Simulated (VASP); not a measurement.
# Al2SbP3 in VASP: further runs

Al2SbP3 is run at these levels: PBEsol, r2SCAN+rVV10; tasks: single point, relaxation of cell and atoms.

Everything below comes from runs of VASP 6.6.1. Logs are shortened: lines on timing, memory, paths and dates and some standing lists are left out, and cuts for length are marked.

### Step 1. The cell of the first run

Symmetry: Cm, No. 8, monoclinic system. The conventional cell has a = 9.362 Å, b = 4.790 Å, c = 6.018 Å, α = 90.00°, β = 125.08°, γ = 90.00°. Within 3.2 Å of Al (site symmetry m) lie 4 P at 2.41 to 2.91 Å and 2 Sb at 2.74 Å and 1 Al at 2.81 Å. Within 3.2 Å of Al (site symmetry m) lie 4 P at 2.41 to 2.66 Å and 1 Al at 2.81 Å and 1 Sb at 2.83 Å. Within 3.6 Å of Sb (site symmetry m) lie 5 Al at 2.74 to 3.42 Å and 7 P at 2.81 to 3.56 Å. P (site symmetry m) has 4 P at 2.41 to 3.12 Å and 2 Al at 2.41 Å and 1 Sb at 2.81 Å within 3.2 Å. P (site symmetry m) has 1 P at 2.26 Å and 4 Al at 2.66 to 2.91 Å and 1 Sb at 2.99 Å within 3.0 Å. Within 3.0 Å of P (site symmetry m) lie 3 P at 2.26 to 2.41 Å and 2 Al at 2.42 to 2.57 Å and 1 Sb at 2.98 Å.

### Step 2. Single point, PBEsol

INCAR reads:

```
ALGO     = Normal         # electronic algorithm
EDIFF    = 1E-6           # SCF threshold, eV
ENCUT    = 500            # plane-wave cutoff, eV
GGA      = PS             # functional
GGA_COMPAT= False        
ISIF     = 2              # what is computed and relaxed
ISMEAR   = -1             # smearing method
LASPH    = True           # aspherical terms in the spheres
LCHARG   = False          # write CHGCAR
LREAL    = False          # projectors in reciprocal space
LWAVE    = False          # write WAVECAR
NBANDS   = 22             # bands
NELM     = 120            # most SCF steps
PREC     = Accurate       # precision mode
SIGMA    = 0.03           # smearing width, eV
```

KPOINTS reads:

```
k-points
0
Gamma
  6 6 4
```

POSCAR reads:

```
Al2SbP3
1.0
    4.6547457218     -2.3950194799      0.4933201189
    4.6547457218      2.3950194799      0.4933201189
   -3.9583836292      0.0000000000      4.5325661553
Al Sb P
2 1 3
Direct
    0.5450485950      0.5450485950      0.7743592333
    0.4202192440      0.4202192440      0.1026658583
    0.0891570767      0.0891570767      0.5986969003
    0.7228802854      0.7228802854      0.2635108561
    0.9674733182      0.9674733182      0.9619304571
    0.2552214907      0.2552214907      0.2988366950
```

Potentials or basis: VASP PAW PBE potentials, release 64 (Al, Sb, P).

Run with:

```console
cat potpaw_PBE.64/Al/POTCAR potpaw_PBE.64/Sb/POTCAR potpaw_PBE.64/P/POTCAR > POTCAR
mpirun -np 1 vasp_std > vasp.out
```

OUTCAR:

```text
EDIFF = 1E-6
   ENCUT = 500
   GGA = PS
   ISIF = 2
   ISMEAR = -1
   LASPH = True
   LREAL = False
   NELM = 120
   PREC = Accurate

 ion  position               nearest neighbor table
   1  0.545  0.545  0.774-   4 2.41   6 2.57   3 2.74   3 2.74   2 2.81   5 2.91   5 2.91
   2  0.420  0.420  0.103-   4 2.41   6 2.42   5 2.66   5 2.66   1 2.81   3 2.83   3 3.42   3 3.42

   3  0.089  0.089  0.599-   1 2.74   1 2.74   4 2.81   2 2.83   6 2.98   5 2.99   5 3.31   2 3.42
                             2 3.42
   4  0.723  0.723  0.264-   6 2.41   6 2.41   1 2.41   2 2.41   3 2.81
   5  0.967  0.967  0.962-   6 2.26   2 2.66   2 2.66   1 2.91   1 2.91   3 2.99   3 3.31
   6  0.255  0.255  0.299-   5 2.26   4 2.41   4 2.41   2 2.42   1 2.57   3 2.98

  LATTYP: Found a base centered monoclinic cell.
 ALAT       =     9.3616285921
 B/A-ratio  =     0.5116672716
 C/A-ratio  =     0.6428069841
 COS(beta)  =    -0.5747429834

  Lattice vectors:

 A1 = (   4.6547457218,  -2.3950194799,   0.4933201189)
 A2 = (   4.6547457218,   2.3950194799,   0.4933201189)
 A3 = (  -3.9583836292,   0.0000000000,   4.5325661553)

Analysis of symmetry for initial positions (statically):
=====================================================================
 Subroutine PRICEL returns:
 Original cell was already a primitive cell.

 Routine SETGRP: Setting up the symmetry group for a
 base centered monoclinic supercell.

 Subroutine GETGRP returns: Found  2 space group operations
 (whereof  2 operations were pure point group operations)
 out of a pool of  4 trial point group operations.

The static configuration has the point symmetry C_1h.

Analysis of symmetry for dynamics (positions and initial velocities):
=====================================================================
 Subroutine PRICEL returns:
 Original cell was already a primitive cell.

 Routine SETGRP: Setting up the symmetry group for a
 base centered monoclinic supercell.

 Subroutine GETGRP returns: Found  2 space group operations
 (whereof  2 operations were pure point group operations)
 out of a pool of  4 trial point group operations.

The dynamic configuration has the point symmetry C_1h.

 Subroutine INISYM returns: Found  2 space group operations
 (whereof  2 operations are pure point group operations),
 and found     1 'primitive' translations

----------------------------------------------------------------------------------------

                                     Primitive cell

  volume of cell :     110.4137

  direct lattice vectors                    reciprocal lattice vectors
     4.654745722 -2.395019480  0.493320119     0.098317350 -0.208766569  0.085862572
     4.654745722  2.395019480  0.493320119     0.098317350  0.208766569  0.085862572
    -3.958383629  0.000000000  4.532566155    -0.021401531  0.000000000  0.201935173

  length of vectors
     5.257959755  5.257959755  6.017720242     0.246215684  0.246215684  0.203066097

  position of ions in fractional coordinates (direct lattice)
     0.545048595  0.545048595  0.774359233
     0.420219244  0.420219244  0.102665858
     0.089157077  0.089157077  0.598696900
     0.722880285  0.722880285  0.263510856
     0.967473318  0.967473318  0.961930457
     0.255221491  0.255221491  0.298836695

  ion indices of the primitive-cell ions
   primitive index   ion index
                 1           1
                 2           2
                 3           3
                 4           4
                 5           5
                 6           6

----------------------------------------------------------------------------------------

 KPOINTS: k-points

Automatic generation of k-mesh.
 Grid dimensions read from file:
 generate k-points for:    6    6    4

 Generating k-lattice:

  Cartesian coordinates                     Fractional coordinates (reciprocal lattice)
     0.016386225 -0.034794428  0.014310429     0.166666667  0.000000000  0.000000000
     0.016386225  0.034794428  0.014310429     0.000000000  0.166666667  0.000000000
[... 48 lines left out ...]

 number of electron      25.9999999 magnetization

 Free energy of the ion-electron system (eV)
  ---------------------------------------------------
  ext. energy  EPLUGINS =         0.00000000
  ---------------------------------------------------
  free energy    TOTEN  =       -29.68419176 eV

  energy without entropy =      -29.68066222  energy(sigma->0) =      -29.68242699

 E-fermi :   7.8046     XC(G=0): -10.4139

 val. band max:        7.6984348781   @ k =   0.5000   0.3333   0.5000
 cond. band min:       7.8294890422   @ k =  -0.3333  -0.3333   0.2500
 fundamental gap:      0.1310541641
 Fermi energy:         7.8045774246

 k-point     1 :       0.0000    0.0000    0.0000
  band No.  band energies     occupation
      1      -6.5431      2.00000
      2      -1.7948      2.00000
      3      -1.3790      2.00000
      4      -0.3253      2.00000
      5       1.7426      2.00000
      6       2.2341      2.00000
[... 14 lines left out ...]
     21      13.8935      0.00000
     22      14.2321      0.00000

 k-point     2 :       0.1667    0.0000    0.0000
  band No.  band energies     occupation
      1      -6.3393      2.00000
      2      -2.1473      2.00000
      3      -1.3599      2.00000
      4      -0.9628      2.00000
      5       1.8727      2.00000
      6       2.2266      2.00000
[... 14 lines left out ...]
     21      13.4704      0.00000
     22      14.3140      0.00000

 k-point     3 :       0.3333   -0.0000    0.0000
  band No.  band energies     occupation
      1      -5.7640      2.00000
      2      -3.1284      2.00000
      3      -1.8692      2.00000
      4      -1.1117      2.00000
      5       1.6050      2.00000
      6       2.0385      2.00000
[... 14 lines left out ...]
     21      13.3721      0.00000
     22      13.9516      0.00000
[... 476 lines left out ...]
 k-point    23 :      -0.3333    0.1667    0.2500
  band No.  band energies     occupation
      1      -5.1618      2.00000
      2      -3.8547      2.00000
      3      -2.0168      2.00000
      4      -1.4829      2.00000
      5       0.7561      2.00000
      6       1.7380      2.00000
[... 14 lines left out ...]
     21      13.3463      0.00000
     22      13.6488      0.00000

 k-point    24 :      -0.1667    0.1667    0.2500
  band No.  band energies     occupation
      1      -5.7107      2.00000
      2      -3.1142      2.00000
      3      -2.2483      2.00000
      4      -1.1023      2.00000
      5       1.4872      2.00000
      6       2.1796      2.00000
[... 14 lines left out ...]
     21      13.1247      0.00000
     22      13.2691      0.00000

 [... further k-points ...]

------------------------ aborting loop because EDIFF is reached ----------------------------------------

  FORCE on cell =-STRESS in cart. coord.  units (eV):
  Direction    XX          YY          ZZ          XY          YZ          ZX
  --------------------------------------------------------------------------------------
  -------------------------------------------------------------------------------------
  Total        0.0553890      0.1246133      0.0567141      0.0000000      0.0000000      0.0060065
  in kB        0.8037324      1.8082230      0.8229598      0.0000000      0.0000000      0.0871589
  external PRESSURE =       1.1449717 kB  Pullay stress =       0.0000000 kB

 VOLUME and BASIS-vectors are now :
 -----------------------------------------------------------------------------
  energy-cutoff  :      500.00
  volume of cell :      110.41
      direct lattice vectors                 reciprocal lattice vectors
     4.654745722 -2.395019480  0.493320119     0.098317350 -0.208766569  0.085862572
     4.654745722  2.395019480  0.493320119     0.098317350  0.208766569  0.085862572
    -3.958383629  0.000000000  4.532566155    -0.021401531  0.000000000  0.201935173

 POSITION                                       TOTAL-FORCE (eV/Angst)
 -----------------------------------------------------------------------------------
      2.00891      0.00000      4.04760        -0.014331      0.000000      0.010900
      3.50564      0.00000      0.87995         0.004967      0.000000      0.010669
     -1.53986      0.00000      2.80160         0.019464      0.000000     -0.021124
      5.68657      0.00000      1.90760        -0.003791      0.000000      0.002950
      5.19899      0.00000      5.31456         0.002349      0.000000      0.009482
      1.19307      0.00000      1.60631        -0.008657      0.000000     -0.012877
 -----------------------------------------------------------------------------------
    total drift:                               -0.000157      0.000000      0.000632

  FREE ENERGIE OF THE ION-ELECTRON SYSTEM (eV)
  ---------------------------------------------------
  free  energy   TOTEN  =       -29.6841917563 eV

  energy  without entropy=      -29.6806622236  energy(sigma->0) =      -29.68242699
```

Wall time 2.8 min (1 thread of Intel Xeon Platinum 8375C at 2.90GHz (Ice Lake), shared host); peak memory 0.31 GiB.

What came out:

| Item | Value |
| --- | --- |
| Free energy | -29.6842 eV |
| Pressure | 0.1 GPa |
| Largest force | 0.029 eV/Å |
| Band gap on the k mesh | zero (bands 13 and 14 overlap by 1.00 eV) |

Forces on the atoms (eV/Å):
```
Al  -0.014  0.000  0.011
Al   0.005  0.000  0.011
Sb   0.019  0.000 -0.021
P   -0.004  0.000  0.003
P    0.002  0.000  0.009
P   -0.009  0.000 -0.013
```

Caveat: the PAW data sets were made with another functional, which shifts forces and pressure a little; spin-orbit coupling is left out, which moves the levels of the heavy elements.

### Step 3. Relaxation of cell and atoms, PBEsol

This run uses another cell than the first one, of 18.99 Å³/atom.

INCAR reads:

```
SYSTEM = Al2SbP3
PREC = Accurate ; ENCUT = 500
EDIFF = 1E-7 ; ISMEAR = -1
SIGMA = 0.05 ; LREAL = .FALSE.
LASPH = .TRUE. ; NELM = 120
ALGO = Normal ; ISIF = 3
LWAVE = .FALSE. ; LCHARG = .FALSE.
GGA = PS ; IBRION = 2
NSW = 100 ; EDIFFG = -0.01
GGA_COMPAT = .FALSE. ; NELMIN = 4
```

KPOINTS reads:

```
regular mesh
0
G
  4 4 4
  0 0 0
```

POSCAR reads:

```
Al2SbP3
1.0
    4.7181931446     -2.3836184891      0.4870669305
    4.7224168854      2.3871487634      0.4643527466
   -4.0438785919     -0.0249836648      4.6514113349
Al Sb P
2 1 3
Direct
    0.5526809161      0.5486824415      0.7868121169
    0.4444677781      0.4069220381      0.1091468419
    0.1051841846      0.1085241232      0.6074574786
    0.7135826520      0.7393502471      0.2701607342
    0.9810996485      0.9608269989      0.9588827841
    0.2729579366      0.2590627857      0.3122182722
```

Potentials or basis: VASP PAW PBE potentials, release 64 (Al, Sb, P).

Run with:

```console
cat potpaw_PBE.64/Al/POTCAR potpaw_PBE.64/Sb/POTCAR potpaw_PBE.64/P/POTCAR > POTCAR
mpirun -np 1 vasp_std > vasp.out
```

Wall time 42 min (1 thread of Intel Xeon Platinum 8375C at 2.90GHz (Ice Lake), shared host); peak memory 0.31 GiB.

Results (log left out):

* Free energy: -29.6615 eV
* Relaxed volume: 18.59 Å³/atom
* Relaxed cell: a = 5.373 Å, b = 5.284 Å, c = 6.002 Å, α = 120.88°, β = 122.63°, γ = 54.30°
* Space group after relaxing (to 0.1 Å): P1 (No. 1)
* Energy gained by relaxing: 24.9 meV/atom
* Ionic steps: 48
* Pressure after relaxing: 0.0 GPa
* Largest force after relaxing: 0.010 eV/Å
* Band gap on the k mesh: zero (bands 13 and 14 overlap by 0.81 eV)

Forces on the atoms (eV/Å):
```
Al   0.001  0.004 -0.003
Al   0.006 -0.002 -0.003
Sb  -0.002 -0.007 -0.004
P   -0.006  0.007  0.002
P   -0.003  0.006  0.007
P    0.004 -0.008  0.001
```

Step by step:
| step | energy change (eV) | largest force (eV/Å) | pressure (GPa) | volume (Å³) |
| --- | --- | --- | --- | --- |
| 1 | 0.0000 | 0.8500 | -2.41 | 113.92 |
| 3 | -0.0679 | 0.5074 | 1.21 | 109.74 |
| 5 | -0.1038 | 0.4053 | 0.94 | 110.77 |
| 7 | -0.1193 | 0.1860 | -0.57 | 112.63 |
| 9 | -0.1308 | 0.1610 | 0.22 | 111.78 |
| 11 | -0.1368 | 0.1016 | 0.12 | 111.91 |
| 13 | -0.1385 | 0.0825 | -0.31 | 112.30 |
| 15 | -0.1420 | 0.0694 | 0.14 | 111.63 |
| 17 | -0.1445 | 0.0894 | 0.05 | 111.72 |
| 19 | -0.1456 | 0.0507 | -0.20 | 111.93 |
| 21 | -0.1464 | 0.0411 | 0.10 | 111.51 |
| 23 | -0.1470 | 0.0516 | 0.05 | 111.58 |
| 25 | -0.1476 | 0.0449 | -0.20 | 111.87 |
| 27 | -0.1481 | 0.0326 | -0.01 | 111.66 |
| 29 | -0.1483 | 0.0225 | 0.02 | 111.62 |
| 31 | -0.1485 | 0.0152 | -0.02 | 111.65 |
| 33 | -0.1486 | 0.0210 | -0.07 | 111.69 |
| 35 | -0.1487 | 0.0334 | 0.02 | 111.54 |
| 37 | -0.1488 | 0.0194 | 0.01 | 111.57 |
| 39 | -0.1489 | 0.0140 | -0.01 | 111.55 |
| 41 | -0.1490 | 0.0166 | -0.01 | 111.51 |
| 43 | -0.1490 | 0.0163 | 0.05 | 111.42 |
| 45 | -0.1491 | 0.0130 | 0.02 | 111.46 |
| 47 | -0.1492 | 0.0114 | -0.05 | 111.53 |
| 48 | -0.1492 | 0.0096 | -0.04 | 111.52 |

Final structure:
```yaml
crystal:
  lattice:
    - [4.74569, -2.48043, 0.44197]
    - [4.68848, 2.38296, 0.51415]
    - [-4.01909, 0.11491, 4.45553]
  atoms:
    - { symbol: Al, position: [0.57344, 0.53901, 0.77911] }
    - { symbol: Al, position: [0.42087, 0.43589, 0.10606] }
    - { symbol: Sb, position: [0.09939, 0.08739, 0.59588] }
    - { symbol: P, position: [0.71252, 0.75013, 0.27849] }
    - { symbol: P, position: [0.95839, 0.98178, 0.97947] }
    - { symbol: P, position: [0.30536, 0.22917, 0.30567] }
```

Levels at points of the mesh, in eV from the Fermi level:
| k point | band 10 | band 11 | band 12 | band 13 | band 14 | band 15 | band 16 | band 17 |
| --- | --- | --- | --- | --- | --- | --- | --- | --- |
| (0.00, 0.00, 0.00) | -3.69 | -2.61 | -2.25 | -2.00 | -0.37 | 0.66 | 1.61 | 3.23 |
| (0.50, 0.00, 0.00) | -3.26 | -1.85 | -1.59 | 0.40 | 0.54 | 2.00 | 2.82 | 2.89 |
| (0.00, 0.50, 0.00) | -3.45 | -1.44 | -1.32 | 0.20 | 0.52 | 1.97 | 2.33 | 3.38 |
| (0.50, 0.50, 0.00) | -1.59 | -1.04 | -0.90 | -0.53 | 0.23 | 1.86 | 2.19 | 2.33 |
| (0.00, 0.00, 0.50) | -2.69 | -2.24 | -1.88 | -1.14 | -0.11 | 0.57 | 1.96 | 2.63 |
| (0.50, 0.00, 0.50) | -1.95 | -1.53 | -1.13 | -1.09 | 0.32 | 0.53 | 1.25 | 1.60 |
| (0.00, 0.50, 0.50) | -1.98 | -1.65 | -1.41 | -0.66 | 0.48 | 0.93 | 1.02 | 1.91 |
| (0.50, 0.50, 0.50) | -2.64 | -1.97 | -1.37 | -1.10 | 0.85 | 1.26 | 2.19 | 2.88 |

Caveat: the k points lie up to 0.38 Å⁻¹ apart in the final cell, too coarse for converged energies and pressures of a metal; the PAW data sets were made with another functional, which shifts forces and pressure a little; spin-orbit coupling is left out, which moves the levels of the heavy elements.

### Step 4. Single point, r2SCAN+rVV10

This run uses another cell than the first one, of 19.07 Å³/atom.

POSCAR reads:

```
Al2SbP3
1.0
    4.6815244601     -2.4004530830      0.4842793163
    4.6815244601      2.4004530830      0.4842793163
   -4.0051967400      0.0000000000      4.6763360311
Al Sb P
2 1 3
Direct
    0.5325275146      0.5325275146      0.7663791686
    0.4175804339      0.4175804339      0.0951557596
    0.0984189765      0.0984189765      0.6215821716
    0.7133854525      0.7133854525      0.2463743048
    0.9779013601      0.9779013601      0.9735997266
    0.2601862725      0.2601862725      0.2969088688
```

INCAR.step1 reads:

```
PREC     = Accurate       # precision mode
ENCUT    = 550            # plane-wave cutoff, eV
ISMEAR   = -1             # smearing method
SIGMA    = 0.03           # smearing width, eV
LREAL    = F              # projectors in reciprocal space
LASPH    = T              # aspherical terms in the spheres
NELM     = 120            # most SCF steps
NBANDS   = 22             # bands
GGA      = PE             # functional
ALGO     = Normal         # electronic algorithm
EDIFF    = 1E-5           # SCF threshold, eV
LWAVE    = T              # write WAVECAR
LCHARG   = F              # write CHGCAR
GGA_COMPAT= F
```

INCAR.step2 reads:

```
PREC     = Accurate       # precision mode
ENCUT    = 550            # plane-wave cutoff, eV
EDIFF    = 1E-6           # SCF threshold, eV
ISMEAR   = -1             # smearing method
SIGMA    = 0.03           # smearing width, eV
LREAL    = F              # projectors in reciprocal space
LASPH    = T              # aspherical terms in the spheres
NELM     = 120            # most SCF steps
ALGO     = Normal         # electronic algorithm
ISIF     = 2              # what is computed and relaxed
LWAVE    = F              # write WAVECAR
LCHARG   = F              # write CHGCAR
METAGGA  = R2SCAN         # meta-GGA
LMIXTAU  = T            
LUSE_VDW = T            
IVDW_NL  = 2            
BPARAM   = 11.95        
CPARAM   = 0.0093       
NBANDS   = 22             # bands
ISTART   = 1            
GGA_COMPAT= F
```

KPOINTS reads:

```
Automatic mesh
0
Gamma
  6 6 6
```

Run with:

```console
cat potpaw_PBE.64/Al/POTCAR potpaw_PBE.64/Sb/POTCAR potpaw_PBE.64/P/POTCAR > POTCAR
cp INCAR.step1 INCAR
mpirun -np 1 vasp_std > vasp.out
cp INCAR.step2 INCAR
mpirun -np 1 vasp_std > vasp.out
```

It took 17 min on 1 thread of Intel Xeon Platinum 8375C at 2.90GHz (Ice Lake), shared host; peak memory 0.68 GiB.

The run converged. Its results:

| Item | Value |
| --- | --- |
| Free energy | -64.9235 eV |
| Pressure | -0.1 GPa |
| Largest force | 0.057 eV/Å |
| Band gap on the k mesh | zero (bands 13 and 14 overlap by 1.53 eV) |

Forces on the atoms (eV/Å):
```
Al  -0.028  0.000  0.017
Al   0.022  0.000  0.023
Sb   0.014  0.000 -0.026
P   -0.025  0.000 -0.027
P    0.023  0.000  0.052
P   -0.005  0.000 -0.039
```

Stress tensor (GPa, compression positive):
```
-0.19  0.00 -0.09
 0.00 -0.05  0.00
-0.09  0.00 -0.18
```

Levels at points of the mesh, in eV from the Fermi level:
```tsv
k point	band 11	band 12	band 13	band 14	band 15	band 16
(0.00, 0.00, 0.00)	-2.29	-2.16	-2.14	0.26	1.22	1.62
(0.50, 0.00, 0.00)	-1.65	-0.51	-0.12	1.14	2.28	2.48
(0.50, 0.50, 0.00)	-1.39	-1.11	-0.86	0.46	2.37	2.63
(0.00, 0.00, 0.50)	-2.18	-2.03	-1.74	-0.43	0.27	2.67
(0.50, 0.00, 0.50)	-1.37	-1.19	-0.37	0.46	0.85	1.38
(0.50, 0.50, 0.50)	-1.79	-0.98	-0.69	1.43	1.95	3.04
```

Caveat: the PAW data sets were made with another functional, which shifts forces and pressure a little; spin-orbit coupling is left out, which moves the levels of the heavy elements.

### Step 5. Summary

```tsv
task	level	cell	k mesh	cutoff (eV)	smearing	gap on the mesh (eV)	pressure (GPa)	largest force (eV/Å)
single point	PBEsol	a = 5.258, b = 5.258, c = 6.018 Å, angles 120.8, 120.8, 54.2°, 6 atoms, atomic positions A	6 × 6 × 4	500	fermi-dirac 0.03 eV	none	0.1	0.03
relaxation of cell and atoms	PBEsol	relaxed from a = 5.309, b = 5.312, c = 6.164 Å, angles 121.3, 120.8, 53.4°, 6 atoms, atomic positions B	4 × 4 × 4	500	fermi-dirac 0.05 eV	none	0.0	0.01
single point	r2SCAN+rVV10	a = 5.283, b = 5.283, c = 6.157 Å, angles 120.5, 120.5, 54.0°, 6 atoms, atomic positions C	6 × 6 × 6	550	fermi-dirac 0.03 eV	none	-0.1	0.06
```

Alike in all rows: potentials or basis VASP PAW PBE potentials, release 64 (Al, Sb, P); no spin polarisation.

Caveats: some runs use coarse meshes; the PAW data sets were made with another functional, which shifts forces and pressure a little; spin-orbit coupling is left out, which moves the levels of the heavy elements.

Total energies depend on the potentials used, so only differences within one code and one set of settings carry meaning.

The gap in the log of VASP goes by the Fermi energy; the results here count the filled bands.